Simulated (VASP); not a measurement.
Se: relaxation of shape and atoms at fixed volume with PBEsol

The system is Se.

```
Se
1.0
     1.85856    1.07304    1.51715
    -1.85856    1.07304    1.51715
     0.00000   -2.14608    1.51715
Se
1
Direct
  0.00000 0.00000 0.00000
```

This isn't the form of Se at room conditions, which is trigonal, of chains.

```
Program                : VASP 6.6.1
Task                   : relaxation of shape and atoms at fixed volume
Functional             : PBEsol
Potentials or basis    : VASP PAW PBE potentials, release 64 (Se)
Cutoff                 : 500 eV
k mesh                 : 16 × 16 × 16
Occupations            : gaussian, width 0.05 eV
Spin                   : no spin polarisation
Dipole correction      : no
Further INCAR settings : ALGO = Normal; EDIFF = 1e-07; IBRION = 2; EDIFFG = -0.01; NSW = 60; ISIF = 4
```

| Property | Result |
| --- | --- |
| Pressure after relaxing | 21.2 GPa |
| Band gap on the k mesh | zero (bands 3 and 4 overlap by 8.08 eV) |

Final structure:
```xyz
1
Lattice="1.8586 1.0730 1.5172 -1.8586 1.0730 1.5172 0.0000 -2.1461 1.5172" Properties=species:S:1:pos:R:3 pbc="T T T"
Se    0.0000    0.0000    0.0000
```

Levels at points of the mesh, in eV from the Fermi level:
```csv
k point,band 1,band 2,band 3,band 4,band 5,band 6,band 7
"(0.00, 0.00, 0.00)",-18.29,1.73,1.73,1.73,7.30,7.30,8.96
"(0.50, 0.00, 0.00)",-15.32,-9.16,3.80,3.81,9.96,13.19,13.33
"(0.50, 0.50, 0.00)",-12.27,-6.59,-6.59,1.33,5.73,15.06,16.72
"(0.50, 0.50, 0.50)",-8.99,-4.28,-4.28,-4.27,4.84,4.84,4.85
```

Wall time 29 s on 1 thread of Intel(R) Xeon(R) Processor (Emerald Rapids), with other jobs on the host, peak memory 0.16 GiB.

Caveat: the PAW data sets were made with another functional, which shifts forces and pressure a little.
